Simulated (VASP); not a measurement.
# EuBi (F-43m) in VASP: single point with PBEsol

Aim: the single point of EuBi with PBEsol.

All numbers are computed with VASP 6.6.1; they aren't measurements. Logs are shortened: lines on timing, memory, paths and dates and some standing lists are left out, and cuts for length are marked.

### Step 1. The cell of the first run

The structure is cubic, space group F-43m (No. 216). The conventional cell has a = 6.940 Å, b = 6.940 Å, c = 6.940 Å, α = 90.00°, β = 90.00°, γ = 90.00°. Eu (site symmetry -43m) has 4 Bi at 3.01 Å within 4.0 Å. Bi (site symmetry -43m) has 4 Eu at 3.01 Å within 4.0 Å.

### Step 2. Single point, PBEsol, collinear spin, ferromagnetic start

Input file INCAR:

```
SYSTEM = EuBi
PREC     = Accurate       ! precision mode
ENCUT    = 520            ! plane-wave cutoff, eV
EDIFF    = 1E-6           ! SCF threshold, eV
ISMEAR   = 0              ! smearing method
SIGMA    = 0.05           ! smearing width, eV
LREAL    = .False.        ! projectors in reciprocal space
LASPH    = .True.         ! aspherical terms in the spheres
NELM     = 150            ! most SCF steps
ALGO     = Normal         ! electronic algorithm
ISIF     = 2              ! what is computed and relaxed
LWAVE    = .False.        ! write WAVECAR
LCHARG   = .False.        ! write CHGCAR
ISPIN    = 2              ! spin polarisation
MAGMOM   = 6 0            ! initial moments
LORBIT   = 11             ! projections on sites
LMAXMIX  = 6              ! l up to which the mixer works
GGA      = PS             ! functional
NBANDS   = 27             ! bands
```

Input file KPOINTS:

```
regular mesh
0
Gamma
  8 8 8
  0 0 0
```

Input file POSCAR:

```
EuBi
1.0
    0.0000000000      3.4700829639      3.4700829639
    3.4700829639      0.0000000000      3.4700829639
    3.4700829639      3.4700829639      0.0000000000
Eu Bi
1 1
Direct
    0.0000000000      0.0000000000      0.0000000000
    0.2500000000      0.2500000000      0.2500000000
```

Potentials or basis: VASP PAW PBE potentials, release 64 (Eu, Bi_d).

Started as:

```bash
$ cat potpaw_PBE.64/Eu/POTCAR potpaw_PBE.64/Bi_d/POTCAR > POTCAR
$ mpirun -np 1 vasp_std > vasp.out
```

OUTCAR:

```text
SYSTEM = EuBi
   PREC = Accurate
   ENCUT = 520
   EDIFF = 1E-6
   ISMEAR = 0
   LREAL = .False.
   LASPH = .True.
   NELM = 150
   ISIF = 2
   ISPIN = 2
   LORBIT = 11
   GGA = PS

 ion  position               nearest neighbor table
   1  0.000  0.000  0.000-   2 3.01   2 3.01   2 3.01   2 3.01
   2  0.250  0.250  0.250-   1 3.01   1 3.01   1 3.01   1 3.01

  LATTYP: Found a face centered cubic cell.
 ALAT       =     6.9401659278

  Lattice vectors:

 A1 = (   0.0000000000,   3.4700829639,   3.4700829639)
 A2 = (   3.4700829639,   0.0000000000,   3.4700829639)
 A3 = (   3.4700829639,   3.4700829639,   0.0000000000)

Analysis of symmetry for initial positions (statically):
=====================================================================
 Subroutine PRICEL returns:
 Original cell was already a primitive cell.

 Routine SETGRP: Setting up the symmetry group for a
 face centered cubic supercell.

 Subroutine GETGRP returns: Found 24 space group operations
 (whereof 24 operations were pure point group operations)
 out of a pool of 48 trial point group operations.

The static configuration has the point symmetry T_d .

Analysis of symmetry for dynamics (positions and initial velocities):
=====================================================================
 Subroutine PRICEL returns:
 Original cell was already a primitive cell.

 Routine SETGRP: Setting up the symmetry group for a
 face centered cubic supercell.

 Subroutine GETGRP returns: Found 24 space group operations
 (whereof 24 operations were pure point group operations)
 out of a pool of 48 trial point group operations.

The dynamic configuration has the point symmetry T_d .

Analysis of structural, dynamic, and magnetic symmetry:
=====================================================================
 Subroutine PRICEL returns:
 Original cell was already a primitive cell.

 Routine SETGRP: Setting up the symmetry group for a
 face centered cubic supercell.

 Subroutine GETGRP returns: Found 24 space group operations
 (whereof 24 operations were pure point group operations)
 out of a pool of 48 trial point group operations.

The overall configuration has the point symmetry T_d .

 Subroutine INISYM returns: Found 24 space group operations
 (whereof 24 operations are pure point group operations),
 and found     1 'primitive' translations

----------------------------------------------------------------------------------------

                                     Primitive cell

  volume of cell :      83.5698

  direct lattice vectors                    reciprocal lattice vectors
     0.000000000  3.470082964  3.470082964    -0.144088774  0.144088774  0.144088774
     3.470082964  0.000000000  3.470082964     0.144088774 -0.144088774  0.144088774
     3.470082964  3.470082964  0.000000000     0.144088774  0.144088774 -0.144088774

  length of vectors
     4.907438390  4.907438390  4.907438390     0.249569077  0.249569077  0.249569077

  position of ions in fractional coordinates (direct lattice)
     0.000000000  0.000000000  0.000000000
     0.250000000  0.250000000  0.250000000

  ion indices of the primitive-cell ions
   primitive index   ion index
                 1           1
                 2           2

----------------------------------------------------------------------------------------

 KPOINTS: regular mesh

Automatic generation of k-mesh.
 Grid dimensions read from file:
 generate k-points for:    8    8    8

 Generating k-lattice:

  Cartesian coordinates                     Fractional coordinates (reciprocal lattice)
    -0.018011097  0.018011097  0.018011097     0.125000000  0.000000000  0.000000000
     0.018011097 -0.018011097  0.018011097     0.000000000  0.125000000  0.000000000
     0.018011097  0.018011097 -0.018011097     0.000000000  0.000000000  0.125000000

  Length of vectors
     0.031196135  0.031196135  0.031196135

  Shift w.r.t. Gamma in fractional coordinates (k-lattice)
     0.000000000  0.000000000  0.000000000

 Subroutine IBZKPT returns following result:
 ===========================================

 Found     29 irreducible k-points:

 Following reciprocal coordinates:
            Coordinates               Weight
  0.000000  0.000000  0.000000      1.000000
  0.125000  0.000000  0.000000      8.000000
  0.250000  0.000000  0.000000      8.000000
  0.375000  0.000000  0.000000      8.000000
  0.500000  0.000000  0.000000      4.000000
  0.125000  0.125000  0.000000      6.000000
[... 16 lines left out ...]
  0.500000  0.250000  0.125000     48.000000
 -0.375000  0.250000  0.125000     24.000000
 [... further k-points ...]
   k-points           NKPTS =     29   k-points in BZ     NKDIM =     29   number of bands    NBANDS=     27
   number of dos      NEDOS =    301   number of ions     NIONS =      2
   total plane-waves  NPLWV =  46656
   dimension x,y,z NGX =    36 NGY =   36 NGZ =   36
   dimension x,y,z NGXF=    72 NGYF=   72 NGZF=   72
   ions per type =               1   1
   NGX,Y,Z   is equivalent  to a cutoff of  12.20, 12.20, 12.20 a.u.
   NGXF,Y,Z  is equivalent  to a cutoff of  24.39, 24.39, 24.39 a.u.
 SYSTEM =  EuBi
   PREC   = accura    normal or accurate (medium, high low for compatibility)
   ISTART =      0    job   : 0-new  1-cont  2-samecut
   ICHARG =      2    charge: 1-file 2-atom 10-const
   ISPIN  =      2    spin polarized calculation?
   LNONCOLLINEAR =      F non collinear calculations
   LSORBIT =      F    spin-orbit coupling
   LASPH  =      T    aspherical Exc in radial PAW
   ENCUT  =  520.0 eV  38.22 Ry    6.18 a.u.   9.12  9.12  9.12*2*pi/ulx,y,z
   NELM   =    150;   NELMIN=  2; NELMDL= -5     # of ELM steps
   EDIFF  = 0.1E-05   stopping-criterion for ELM
   LREAL  =      F    real-space projection
   EDIFFG = 0.1E-04   stopping-criterion for IOM
   NSW    =      0    number of steps for IOM
   IBRION =     -1    ionic relax: 0-MD 1-quasi-New 2-CG
   NFREE  =      0    steps in history (QN), initial steepest desc. (CG)
   ISIF   =      2    stress and relaxation
   ISYM   =      2    0-nonsym 1-usesym 2-fastsym
   POTIM  = 0.5000    time-step for ionic-motion
   TEBEG  =    0.0;   TEEND  =   0.0 temperature during run
   PSTRESS=    0.0 pullay stress
   NELECT =      32.0000    total number of electrons
   NUPDOWN=      -1.0000    fix difference up-down
   EMIN   =  10.00;   EMAX   =-10.00  energy-range for DOS
   EFERMI =   0.00;   METHOD = LEGACY
   ISMEAR =     0;   SIGMA  =   0.05  broadening in eV -4-tet -1-fermi 0-gaus
   EFERMI_NEDOS =   21; number of points for ismear=-14 and -15
   IALGO  =     38    algorithm
   IMIX   =      4    mixing-type and parameters
     AMIX     =   0.40;   BMIX     =  1.00
     AMIX_MAG =   1.60;   BMIX_MAG =  1.00
  volume/ion in A,a.u.               =      41.78       281.98
  Fermi-wavevector in a.u.,A,eV,Ry     =   1.188799  2.246504 19.228328  1.413242
  Thomas-Fermi vector in A             =   2.324920
   LORBIT       =     11    0 simple, 1 ext, 2 COOP (PROOUT), +10 PAW based schemes
   GGA     = PS    functional components
   LHFCALC =     F    Hartree Fock is set to
   AEXX    =    0.0000 exact exchange contribution
   IVDW    =     0    specifies the selected vdW correction
   LEPSILON=     F    determine dielectric tensor
   LRPA    =     F    only Hartree local field effects (RPA)
 spin polarized calculation
 Gauss-broadening in eV      SIGMA  =   0.05
  energy-cutoff  :      520.00
  volume of cell :       83.57
 maximum number of plane-waves:      2272
   NGX = 19   NGY = 19   NGZ = 19

 number of electron      31.9999993 magnetization       6.0932727

 Free energy of the ion-electron system (eV)
  ---------------------------------------------------
  ext. energy  EPLUGINS =         0.00000000
  ---------------------------------------------------
  free energy    TOTEN  =       -16.14405818 eV

  energy without entropy =      -16.13747328  energy(sigma->0) =      -16.14076573

 E-fermi :   2.1692     XC(G=0):  -8.6737

 val. band max:        2.1582156691   @ k =  -0.2500   0.5000   0.2500
 cond. band min:       2.1726102013   @ k =   0.3750   0.1250   0.0000
 fundamental gap:      0.0143945322
 Fermi energy:         2.1691812841

 spin component 1

 k-point     1 :       0.0000    0.0000    0.0000
  band No.  band energies     occupation
      1     -38.9583      1.00000
      2     -19.1241      1.00000
      3     -19.1241      1.00000
      4     -19.1241      1.00000
      5     -18.9686      1.00000
      6     -18.9686      1.00000
[... 19 lines left out ...]
     26       8.8814      0.00000
     27      10.3116      0.00000

 k-point     2 :       0.1250    0.0000    0.0000
  band No.  band energies     occupation
      1     -38.9581      1.00000
      2     -19.1202      1.00000
      3     -19.1202      1.00000
      4     -19.1090      1.00000
      5     -18.9687      1.00000
      6     -18.9687      1.00000
[... 19 lines left out ...]
     26       9.0271      0.00000
     27       9.3766      0.00000

 k-point     3 :       0.2500    0.0000    0.0000
  band No.  band energies     occupation
      1     -38.9576      1.00000
      2     -19.1109      1.00000
      3     -19.1109      1.00000
      4     -19.0702      1.00000
      5     -18.9689      1.00000
      6     -18.9689      1.00000
[... 594 lines left out ...]
      1     -38.9568      1.00000
      2     -19.0920      1.00000
      3     -19.0836      1.00000
      4     -19.0204      1.00000
      5     -18.9716      1.00000
      6     -18.9682      1.00000
[... 19 lines left out ...]
     26       7.9622      0.00000
     27       9.6605      0.00000

 k-point    24 :      -0.3750    0.2500    0.1250
  band No.  band energies     occupation
      1     -38.9567      1.00000
      2     -19.0868      1.00000
      3     -19.0816      1.00000
      4     -19.0054      1.00000
      5     -18.9711      1.00000
      6     -18.9690      1.00000
[... 19 lines left out ...]
     26       7.8406      0.00000
     27      10.8271      0.00000

 [... further k-points ...]

 spin component 2

 k-point     1 :       0.0000    0.0000    0.0000
  band No.  band energies     occupation
      1     -36.0257      1.00000
      2     -19.1149      1.00000
      3     -19.1149      1.00000
      4     -19.1149      1.00000
      5     -19.0272      1.00000
      6     -19.0272      1.00000
[... 19 lines left out ...]
     26       9.2466      0.00000
     27      10.8186      0.00000

 k-point     2 :       0.1250    0.0000    0.0000
  band No.  band energies     occupation
      1     -36.0254      1.00000
      2     -19.1129      1.00000
      3     -19.1129      1.00000
      4     -19.1074      1.00000
      5     -19.0272      1.00000
      6     -19.0272      1.00000
[... 19 lines left out ...]
     26       9.5063      0.00000
     27       9.7607      0.00000

 k-point     3 :       0.2500    0.0000    0.0000
  band No.  band energies     occupation
      1     -36.0246      1.00000
      2     -19.1082      1.00000
      3     -19.1082      1.00000
      4     -19.0887      1.00000
      5     -19.0273      1.00000
      6     -19.0273      1.00000
[... 594 lines left out ...]
      1     -36.0235      1.00000
      2     -19.0990      1.00000
      3     -19.0956      1.00000
      4     -19.0655      1.00000
      5     -19.0290      1.00000
      6     -19.0264      1.00000
[... 19 lines left out ...]
     26       8.4663      0.00000
     27       9.9654      0.00000

 k-point    24 :      -0.3750    0.2500    0.1250
  band No.  band energies     occupation
      1     -36.0232      1.00000
      2     -19.0965      1.00000
      3     -19.0946      1.00000
      4     -19.0590      1.00000
      5     -19.0286      1.00000
      6     -19.0268      1.00000
[... 19 lines left out ...]
     26       8.2667      0.00000
     27      11.1133      0.00000

 [... further k-points ...]
[... 5 lines left out ...]
  --------------------------------------------------------------------------------------
  -------------------------------------------------------------------------------------
  Total        2.0619726      2.0619726      2.0619726      0.0000000      0.0000000      0.0000000
  in kB       39.5315553     39.5315553     39.5315553      0.0000000      0.0000000      0.0000000
  external PRESSURE =      39.5315553 kB  Pullay stress =       0.0000000 kB

 VOLUME and BASIS-vectors are now :
 -----------------------------------------------------------------------------
  energy-cutoff  :      520.00
  volume of cell :       83.57
      direct lattice vectors                 reciprocal lattice vectors
     0.000000000  3.470082964  3.470082964    -0.144088774  0.144088774  0.144088774
     3.470082964  0.000000000  3.470082964     0.144088774 -0.144088774  0.144088774
     3.470082964  3.470082964  0.000000000     0.144088774  0.144088774 -0.144088774

 POSITION                                       TOTAL-FORCE (eV/Angst)
 -----------------------------------------------------------------------------------
      0.00000      0.00000      0.00000         0.000000      0.000000      0.000000
      1.73504      1.73504      1.73504        -0.000000     -0.000000     -0.000000
 -----------------------------------------------------------------------------------
    total drift:                                0.000000      0.000000      0.000000

  FREE ENERGIE OF THE ION-ELECTRON SYSTEM (eV)
  ---------------------------------------------------
  free  energy   TOTEN  =       -16.1440581782 eV

  energy  without entropy=      -16.1374732826  energy(sigma->0) =      -16.14076573

 total charge

# of ion       s       p       d       f       tot
--------------------------------------------------
    1        2.060   5.696   0.434   6.503  14.693
    2        1.449   1.754   9.875   0.000  13.077
--------------------------------------------------
tot          3.508   7.450  10.309   6.503  27.770

 magnetization (x)

# of ion       s       p       d       f       tot
--------------------------------------------------
    1       -0.004  -0.115   0.024   6.458   6.363
    2       -0.007  -0.259   0.003   0.000  -0.263
--------------------------------------------------
tot         -0.012  -0.374   0.027   6.458   6.100
```

It took 2.5 min on 1 thread of Intel Xeon Platinum 8488C (Sapphire Rapids), shared host; peak memory 0.31 GiB.

What came out:

| Item | Value |
| --- | --- |
| Free energy | -16.1441 eV |
| Pressure | 4.0 GPa |
| Net moment | 6.09 μB per cell |
| Site moments | Eu +6.36; Bi -0.26 μB |
| Valence electrons inside the program's atomic spheres | Eu 14.69; Bi 13.08 |

Levels at points of the mesh, in eV from the Fermi level:
Spin up:
```
           k point  band 15  band 16  band 17  band 18  band 19  band 20  band 21  band 22  band 23  band 24
(0.00, 0.00, 0.00)    -0.31    -0.31    -0.31    -0.15    -0.15    -0.15     2.09     3.10     3.10     6.71
(0.50, 0.00, 0.00)    -0.35    -0.33    -0.33    -0.30    -0.02    -0.02     3.09     3.38     3.38     4.31
(0.50, 0.50, 0.00)    -0.34    -0.33    -0.33    -0.33     0.37     0.37     1.42     3.02     3.69     3.98
```
Spin down:
```
           k point  band 11  band 12  band 13  band 14  band 15  band 16
(0.00, 0.00, 0.00)    -0.65    -0.65    -0.65     1.89     3.69     3.69
(0.50, 0.00, 0.00)    -1.75    -0.37    -0.37     3.40     3.63     3.76
(0.50, 0.50, 0.00)    -2.08     0.05     0.05     1.72     3.33     4.12
```

Caveat: the PAW data sets were made with another functional, which shifts forces and pressure a little; spin-orbit coupling is left out, which moves the levels of the heavy elements; without U or exact exchange the f levels are misplaced, which can close gaps and shift moments and volumes. The state reached can hang on the start; a lower one may exist.
